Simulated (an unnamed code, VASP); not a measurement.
**HfC in VASP and in the unnamed code**

```
CELL_PARAMETERS angstrom
3.26848 0.00000 0.00000
-1.63424 2.83059 0.00000
0.00000 0.00000 10.56433
ATOMIC_POSITIONS crystal
Hf 0.00000 0.00000 0.00000
Hf 0.33333 0.66667 0.25000
Hf 0.00000 0.00000 0.50000
Hf 0.66667 0.33333 0.75000
C 0.66667 0.33333 0.12335
C 0.66667 0.33333 0.37665
C 0.33333 0.66667 0.62335
C 0.33333 0.66667 0.87665
```

Alike in both runs: functional PBEsol; k mesh 12 × 12 × 5; occupations gaussian, width 0.1 eV; no spin polarisation.

The unnamed code relaxed the structure, and its values are those at the end. VASP's run is a single point on that final structure, the one shown.

|  | VASP | unnamed code |
| --- | --- | --- |
| version | VASP 6.6.1 | unnamed code |
| potentials or method | VASP PAW PBE potentials, release 64 (Hf_pv, C) | scalar-relativistic, plane waves, PAW |
| plane-wave cutoff (eV) | 520 | 420 |
| valence electrons in the cell | 56 | 120 |

The unnamed code gave:

| Property | Result |
| --- | --- |
| gap on the k mesh at the Fermi level (eV) | none |
| pressure (GPa) | 0.0 |
| rms of the force components (eV/Å) | 0.000 |

Estimate VASP's values.

gap on the k mesh at the Fermi level (eV): none; pressure (GPa): -0.3; rms of the force components (eV/Å): 0.004.

VASP's potentials were made for PBE, not for PBEsol. A gap of «none» marks a metal or a gap that the smearing closes. With one functional, cell and mesh, what is left measures potentials, basis and numerics. VASP's potentials hold 56 valence electrons a cell and the unnamed code's 120, so a difference there can come from the potentials and not from the codes.

Neither program's run includes spin-orbit coupling.

Run times:

- unnamed code: 155 s of wall time on 1 thread of an Arm Neoverse V1, started by `dft run input.yaml --threads 1 --pin off --max-ram 2560MiB --backend cpu --events-out ev --progress --plain --runs-dir out`.

Each run was timed once on a host shared with other jobs, which can slow it. The unnamed code's time covers its whole relaxation, of 5 steps. The unnamed code was a development build.
